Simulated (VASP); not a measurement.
Write the native input for VASP 6.6.1 that does the following.

```yaml
Task: single point
Functional: r2SCAN
Potentials_or_basis: VASP PAW PBE potentials, release 64 (Ge_d)
Cutoff: 520 eV
k_mesh: 12 × 12 × 4
Occupations: fermi-dirac, width 0.02 eV
Spin: no spin polarisation
Dipole_correction: no
Further_INCAR_settings: ALGO = Normal; EDIFF = 1e-07; NBANDS = 36
```

The system is Ge.

```
Ge
1.0
     3.99762    0.00000    0.00000
    -1.99881    3.46204    0.00000
     0.00000    0.00000    6.32911
Ge
4
Cartesian
  0.0000 2.3080 -0.0171
  1.9988 1.1540 3.1474
  0.0000 2.3080 2.3906
  1.9988 1.1540 5.5551
```

This cell differs from its parent crystal: uniaxial z strain -4.0%.

These files were run (other wordings do the same):

POSCAR

```
Ge
1.0
    3.9976152111      0.0000000000      0.0000000000
   -1.9988076055      3.4620363274      0.0000000000
    0.0000000000      0.0000000000      6.3291067347
Ge
4
Direct
    0.3333333333      0.6666666667     -0.0027081378
    0.6666666667      0.3333333333      0.4972918622
    0.3333333333      0.6666666667      0.3777081378
    0.6666666667      0.3333333333      0.8777081378
```

INCAR.step1

```
ALGO = Normal
EDIFF = 1E-4
ENCUT = 520
GGA = PE
ISMEAR = -1
LASPH = T
LCHARG = F
LREAL = F
LWAVE = T
NBANDS = 36
NELM = 60
PREC = Accurate
SIGMA = 0.02
```

INCAR.step2

```
ALGO = Normal
EDIFF = 1E-7
ENCUT = 520
ISIF = 2
ISMEAR = -1
ISTART = 1
LASPH = T
LCHARG = T
LELF = T
LMIXTAU = T
LREAL = F
LVHAR = T
LWAVE = F
METAGGA = R2SCAN
NBANDS = 36
NELM = 60
PREC = Accurate
SIGMA = 0.02
```

KPOINTS

```
k-points
0
Gamma
  12 12 4
```

Potentials or basis: VASP PAW PBE potentials, release 64 (Ge_d).

The run is started by

```sh
$ cat potpaw_PBE.64/Ge_d/POTCAR > POTCAR
$ cp INCAR.step1 INCAR
$ mpirun -np 1 vasp_std > vasp.out
$ cp INCAR.step2 INCAR
$ mpirun -np 1 vasp_std > vasp.out
```

It gave:

| Quantity | Value |
| --- | --- |
| Pressure | 3.5 GPa |
| Largest force | 0.031 eV/Å |
| Band gap on the k mesh | zero (bands 28 and 29 overlap by 0.04 eV) |

Caveat: the cell differs from its parent crystal (uniaxial z strain -4.0%); the stress differs along the axes, from 1 to 8 GPa; semilocal functionals underestimate gaps, and a narrow one can read as zero; the PAW data sets were made with another functional, which shifts forces and pressure a little.

It took 4.7 min on 1 thread of Intel(R) Xeon(R) 6975P-C (Granite Rapids), on a shared host, peak memory 0.28 GiB.
